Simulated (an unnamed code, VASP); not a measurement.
**Two plane-wave programs on ScAl3**

```xyz
4
Lattice="4.0713 0.0000 0.0000 0.0000 4.0713 0.0000 0.0000 0.0000 4.0713" Properties=species:S:1:pos:R:3 pbc="T T T"
Sc    0.0000    0.0000    0.0000
Al    2.0356    0.0000    2.0356
Al    0.0000    2.0356    2.0356
Al    2.0356    2.0356    0.0000
```

Alike in both runs: functional PBEsol; k mesh 10 × 10 × 10; occupations gaussian, width 0.1 eV; no spin polarisation.

The unnamed code relaxed the structure, and its values are those at the end. VASP's run is a single point on that final structure, the one shown.

|  | VASP | unnamed code |
| --- | --- | --- |
| version | VASP 6.6.1 | unnamed code |
| potentials or method | VASP PAW PBE potentials, release 64 (Sc_sv, Al) | scalar-relativistic, plane waves, PAW |
| plane-wave cutoff (eV) | 500 | 420 |
| valence electrons in the cell | 20 | 20 |

VASP gave:

* gap on the k mesh at the Fermi level (eV): none
* pressure (GPa): 0.1

What did the unnamed code give for the same quantities?

gap on the k mesh at the Fermi level (eV): none; pressure (GPa): 0.0.

VASP's potentials were made for PBE, not for PBEsol, and the unnamed code warns of the same on its side. A gap of «none» marks a metal or a gap that the smearing closes. The functional is the same, so the differences come from potentials, cutoffs and numerics.

How long it took:

- unnamed code: 5.4 s of wall time on 2 threads of an Intel Xeon 6975P-C (Granite Rapids), started by `dft run input.yaml --threads 2 --pin off --max-ram 5120MiB --backend cpu --events-out ev --progress --plain --runs-dir out`.

Each time is that of a single run on a shared host, so it is rough. The unnamed code's time covers its whole relaxation, of 4 steps. The unnamed code was a development build.
